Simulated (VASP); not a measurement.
Input of a VASP 6.6.1 run:

Contents of INCAR:

```
SYSTEM = RbIn3Cl4
PREC = Accurate
ENCUT = 500
EDIFF = 1E-6
ISMEAR = 0
SIGMA = 0.15
LREAL = .False.
LASPH = .True.
NELM = 120
ALGO = Normal
ISIF = 2
LWAVE = .False.
LCHARG = .True.
GGA = PE
LELF = .True.
LVHAR = .True.
NBANDS = 48
GGA_COMPAT = .False.
```

File KPOINTS:

```
Automatic mesh
0
Gamma
  2 2 2
  0 0 0
```

POSCAR

```
RbIn3Cl4
1.0
    0.0000000000      6.2207111916      6.2207111916
    6.2207111916      0.0000000000      6.2207111916
    6.2207111916      6.2207111916      0.0000000000
Rb In Cl
1 3 4
Direct
    0.5000000000      0.5000000000      0.5000000000
    0.2500000000      0.2500000000      0.2500000000
    0.7500000000      0.7500000000      0.7500000000
    0.0000000000      0.0000000000      0.0000000000
    0.1259086166      0.1259086166      0.1259086166
    0.1259086166      0.1259086166      0.6222741502
    0.1259086166      0.6222741502      0.1259086166
    0.6222741502      0.1259086166      0.1259086166
```

Potentials or basis: VASP PAW PBE potentials, release 64 (Rb_sv, In_d, Cl).

Run with:

```bash
$ cat potpaw_PBE.64/Rb_sv/POTCAR potpaw_PBE.64/In_d/POTCAR potpaw_PBE.64/Cl/POTCAR > POTCAR
$ mpirun -np 1 vasp_std > vasp.out
```

(1) Estimate the band gap on the k mesh.

(2) What does it give for the pressure?

(3) What does it give for the largest force?

Answers

(1) zero (bands 38 and 39 overlap by 0.17 eV).

(2) 0.4 GPa.

(3) 0.009 eV/Å.

Caveat: the k points lie up to 0.44 Å⁻¹ apart; spin-orbit coupling is left out, which moves the levels of the heavy elements.

Time and hardware: the PBE single point behind this (8 atoms in its input) took 97 s of wall time on one MPI rank of Intel Xeon 8481C. The host was shared with other jobs, which can slow a run.
